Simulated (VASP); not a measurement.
# CdTe (Cmcm) in VASP: further runs, part 2 of 2

VASP 6.6.1. The steps go on from the part before.

**4. Electric field gradients, PBEsol (equal xx and yy strain of +1 %)**

Contents of INCAR:

```
PREC     = Accurate       # precision mode
ENCUT    = 400            # plane-wave cutoff, eV
EDIFF    = 1E-8           # SCF threshold, eV
ISMEAR   = -1             # smearing method
SIGMA    = 0.05           # smearing width, eV
LREAL    = False          # projectors in reciprocal space
LASPH    = True           # aspherical terms in the spheres
NELM     = 120            # most SCF steps
ALGO     = Normal         # electronic algorithm
ISIF     = 2              # what is computed and relaxed
LWAVE    = False          # write WAVECAR
LCHARG   = False          # write CHGCAR
GGA      = PS             # functional
LEFG     = True         
NBANDS   = 26             # bands
GGA_COMPAT= False
```

Contents of KPOINTS:

```
Automatic mesh
0
Gamma
  9 9 6
```

Contents of POSCAR:

```
CdTe
1.0
    3.0959439100     -3.1255550900      0.0000000000
    3.0959439100      3.1255550900      0.0000000000
    0.0000000000      0.0000000000      6.0906520000
Cd Te
2 2
Direct
    0.2770300000      0.7229700000      0.7500000000
    0.7229700000      0.2770300000      0.2500000000
    0.7661370000      0.2338630000      0.7500000000
    0.2338630000      0.7661370000      0.2500000000
```

Potentials or basis: VASP PAW PBE potentials, release 64 (Cd, Te).

Run with:

```bash
$ cat potpaw_PBE.64/Cd/POTCAR potpaw_PBE.64/Te/POTCAR > POTCAR
$ mpirun -np 1 vasp_std > vasp.out
```

OUTCAR:

```text
PREC = Accurate
   ENCUT = 400
   EDIFF = 1E-8
   ISMEAR = -1
   LREAL = False
   LASPH = True
   NELM = 120
   ISIF = 2
   GGA = PS

 ion  position               nearest neighbor table
   1  0.277  0.723  0.750-   4 3.06   4 3.06   3 3.06   3 3.10   3 3.10   3 3.19
   2  0.723  0.277  0.250-   3 3.06   3 3.06   4 3.06   4 3.10   4 3.10   4 3.19
   3  0.766  0.234  0.750-   2 3.06   2 3.06   1 3.06   1 3.10   1 3.10   1 3.19
   4  0.234  0.766  0.250-   1 3.06   1 3.06   2 3.06   2 3.10   2 3.10   2 3.19

  LATTYP: Found a base centered orthorhombic cell.
 ALAT       =     6.1918878200
 B/A-ratio  =     1.0095645079
 C/A-ratio  =     0.9836502497

  Lattice vectors:

[... 926 lines left out ...]
---------------------------------------------------------------------
   1       2.893     7.837   -10.730     0.000     0.000    -0.000
   2       2.893     7.837   -10.730     0.000    -0.000    -0.000
   3       0.525   -16.610    16.084     0.000     0.000    -0.000
   4       0.525   -16.610    16.084     0.000     0.000     0.000
---------------------------------------------------------------------

 Electric field gradients after diagonalization (V/A^2)
 (convention: |V_zz| > |V_xx| > |V_yy|)
----------------------------------------------------------------------
 ion       V_xx      V_yy      V_zz     asymmetry (V_yy - V_xx)/ V_zz
----------------------------------------------------------------------
   1       7.837     2.893   -10.730       0.461
   2       7.837     2.893   -10.730       0.461
   3      16.084     0.525   -16.610       0.937
   4      16.084     0.525   -16.610       0.937
----------------------------------------------------------------------

           NMR quadrupolar parameters

 Cq : quadrupolar parameter    Cq=e*Q*V_zz/h
 eta: asymmetry parameters     (V_yy - V_xx)/ V_zz
 Q  : nuclear electric quadrupole moment in mb (millibarn)
----------------------------------------------------------------------
 ion       Cq(MHz)       eta       Q (mb)
----------------------------------------------------------------------
   1      -0.026       0.461       1.000
   2      -0.026       0.461       1.000
   3      -0.040       0.937       1.000
   4      -0.040       0.937       1.000
----------------------------------------------------------------------
```

It took 4.3 min on 1 thread of Oxide Virtual Turin-like, shared host; peak memory 0.27 GiB.

What came out:

- Free energy: -10.3570 eV
- Pressure: -4.1 GPa
- Largest force: 0.071 eV/Å
- Band gap on the k mesh: zero (bands 18 and 19 overlap by 1.19 eV)
- Largest electric field gradient by atom: Cd -10.7; Te -16.6 V/Å²

Forces on the atoms (eV/Å):
```
Cd   0.000  0.016  0.000
Cd   0.000 -0.016  0.000
Te   0.000  0.071  0.000
Te   0.000 -0.071  0.000
```

Electric field gradients, principal values (V/Å²):
| atom | least | middle | greatest (by size) |
| --- | --- | --- | --- |
| 1 Cd | 2.893 | 7.837 | -10.730 |
| 2 Cd | 2.893 | 7.837 | -10.730 |
| 3 Te | 0.525 | 16.084 | -16.610 |
| 4 Te | 0.525 | 16.084 | -16.610 |

Caveat: the cell differs from its parent crystal (equal xx and yy strain of +1 %); the cell stands under tension; without QUAD_EFG the Cq values of the log hold for a quadrupole moment of 1 mb, not for the nuclei; the PAW data sets were made with another functional, which shifts forces and pressure a little; spin-orbit coupling is left out, which moves the levels of the heavy elements.

**5. Electric field gradients, PBEsol (equal xx and yy strain of +1 %)**

Contents of INCAR:

```
SYSTEM = CdTe
PREC = Accurate ; ENCUT = 400
EDIFF = 1E-8 ; ISMEAR = -1
SIGMA = 0.05 ; LREAL = .FALSE.
LASPH = .TRUE. ; NELM = 120
ALGO = Normal ; ISIF = 2
LWAVE = .FALSE. ; LCHARG = .FALSE.
GGA = PS ; LEFG = .TRUE.
NBANDS = 26 ; GGA_COMPAT = .FALSE.
```

Contents of KPOINTS:

```
Automatic mesh
0
G
  9 9 6
  0 0 0
```

POSCAR is that of step 4.

Potentials or basis: VASP PAW PBE potentials, release 64 (Cd, Te).

Run with:

```bash
$ cat potpaw_PBE.64/Cd/POTCAR potpaw_PBE.64/Te/POTCAR > POTCAR
$ mpirun -np 1 vasp_std > vasp.out
```

OUTCAR:

```text
SYSTEM = CdTe
   PREC = Accurate
   ENCUT = 400
   EDIFF = 1E-8
   ISMEAR = -1
   LREAL = .FALSE.
   LASPH = .TRUE.
   NELM = 120
   ISIF = 2
   GGA = PS

 ion  position               nearest neighbor table
   1  0.277  0.723  0.750-   4 3.06   4 3.06   3 3.06   3 3.10   3 3.10   3 3.19
   2  0.723  0.277  0.250-   3 3.06   3 3.06   4 3.06   4 3.10   4 3.10   4 3.19
   3  0.766  0.234  0.750-   2 3.06   2 3.06   1 3.06   1 3.10   1 3.10   1 3.19
   4  0.234  0.766  0.250-   1 3.06   1 3.06   2 3.06   2 3.10   2 3.10   2 3.19

  LATTYP: Found a base centered orthorhombic cell.
 ALAT       =     6.1918878200
 B/A-ratio  =     1.0095645079
 C/A-ratio  =     0.9836502497

  Lattice vectors:

 A1 = (   3.0959439100,  -3.1255550900,   0.0000000000)
 A2 = (   3.0959439100,   3.1255550900,   0.0000000000)
 A3 = (   0.0000000000,   0.0000000000,   6.0906520000)

Analysis of symmetry for initial positions (statically):
=====================================================================
 Subroutine PRICEL returns:
 Original cell was already a primitive cell.
[... 902 lines left out ...]
      3.09594      1.39381      4.56799         0.000000      0.015927      0.000000
      3.09594     -1.39381      1.52266         0.000000     -0.015927      0.000000
      3.09594     -1.66365      4.56799         0.000000      0.070888     -0.000000
      3.09594      1.66365      1.52266         0.000000     -0.070888     -0.000000
 -----------------------------------------------------------------------------------
    total drift:                               -0.000000     -0.000000     -0.000000

  FREE ENERGIE OF THE ION-ELECTRON SYSTEM (eV)
  ---------------------------------------------------
  free  energy   TOTEN  =       -10.3569763265 eV

  energy  without entropy=      -10.3385970251  energy(sigma->0) =      -10.34778668

 Electric field gradients (V/A^2)
---------------------------------------------------------------------
 ion       V_xx      V_yy      V_zz      V_xy      V_xz      V_yz
---------------------------------------------------------------------
   1       2.893     7.837   -10.730     0.000     0.000    -0.000
   2       2.893     7.837   -10.730     0.000    -0.000    -0.000
   3       0.525   -16.610    16.084     0.000     0.000    -0.000
   4       0.525   -16.610    16.084     0.000     0.000     0.000
---------------------------------------------------------------------

 Electric field gradients after diagonalization (V/A^2)
 (convention: |V_zz| > |V_xx| > |V_yy|)
----------------------------------------------------------------------
 ion       V_xx      V_yy      V_zz     asymmetry (V_yy - V_xx)/ V_zz
----------------------------------------------------------------------
   1       7.837     2.893   -10.730       0.461
   2       7.837     2.893   -10.730       0.461
   3      16.084     0.525   -16.610       0.937
   4      16.084     0.525   -16.610       0.937
----------------------------------------------------------------------

           NMR quadrupolar parameters

 Cq : quadrupolar parameter    Cq=e*Q*V_zz/h
 eta: asymmetry parameters     (V_yy - V_xx)/ V_zz
 Q  : nuclear electric quadrupole moment in mb (millibarn)
----------------------------------------------------------------------
 ion       Cq(MHz)       eta       Q (mb)
----------------------------------------------------------------------
   1      -0.026       0.461       1.000
   2      -0.026       0.461       1.000
   3      -0.040       0.937       1.000
   4      -0.040       0.937       1.000
----------------------------------------------------------------------
```

Wall time 4.9 min (1 thread of Oxide Virtual Turin-like, shared host); peak memory 0.27 GiB.

What came out:

| Quantity | Value |
| --- | --- |
| Free energy | -10.3570 eV |
| Pressure | -4.1 GPa |
| Largest force | 0.071 eV/Å |
| Band gap on the k mesh | zero (bands 18 and 19 overlap by 1.19 eV) |
| Largest electric field gradient by atom | Cd -10.7; Te -16.6 V/Å² |

Forces in eV/Å, atoms in the order of the input:
```
Cd   0.000  0.016  0.000
Cd   0.000 -0.016  0.000
Te   0.000  0.071  0.000
Te   0.000 -0.071  0.000
```

Stress tensor (GPa, compression positive):
```
-4.37  0.00  0.00
 0.00 -4.32  0.00
 0.00  0.00 -3.67
```

Levels at points of the mesh, in eV from the Fermi level:
| k point | band 15 | band 16 | band 17 | band 18 | band 19 | band 20 | band 21 | band 22 |
| --- | --- | --- | --- | --- | --- | --- | --- | --- |
| (0.00, 0.00, 0.00) | -1.96 | -1.33 | -0.43 | -0.40 | -0.30 | 0.12 | 4.21 | 6.88 |
| (0.00, 0.00, 0.50) | -1.24 | -1.24 | -1.20 | -1.20 | 1.66 | 1.66 | 5.03 | 5.03 |

Electric field gradients, principal values (V/Å²):
| atom | least | middle | greatest (by size) |
| --- | --- | --- | --- |
| 1 Cd | 2.893 | 7.837 | -10.730 |
| 2 Cd | 2.893 | 7.837 | -10.730 |
| 3 Te | 0.525 | 16.084 | -16.610 |
| 4 Te | 0.525 | 16.084 | -16.610 |

Caveat: the cell differs from its parent crystal (equal xx and yy strain of +1 %); the cell stands under tension; without QUAD_EFG the Cq values of the log hold for a quadrupole moment of 1 mb, not for the nuclei; the PAW data sets were made with another functional, which shifts forces and pressure a little; spin-orbit coupling is left out, which moves the levels of the heavy elements.

**6. Summary**

| cell | cutoff (eV) | gap on the mesh (eV) | pressure (GPa) | largest force (eV/Å) |
| --- | --- | --- | --- | --- |
| a = 4.356, b = 4.356, c = 5.908 Å, angles 90.0, 90.0, 90.5°, 4 atoms | 520 | none | -1.6 | 0.02 |
| a = 4.312, b = 4.312, c = 6.091 Å, angles 90.0, 90.0, 90.5°, 4 atoms | 520 | none | -2.2 | 0.06 |
| a = 4.399, b = 4.399, c = 6.091 Å, angles 90.0, 90.0, 90.5°, 4 atoms | 400 | none | -4.1 | 0.07 |

Alike in all rows: task electric field gradients; level PBEsol; potentials or basis VASP PAW PBE potentials, release 64 (Cd, Te); no spin polarisation; k mesh 9 × 9 × 6; smearing fermi-dirac 0.05 eV.

Caveats: the PAW data sets were made with another functional, which shifts forces and pressure a little; spin-orbit coupling is left out, which moves the levels of the heavy elements; the cell stands under tension (at least some runs).

Absolute energies hang on the potentials; compare differences alone.
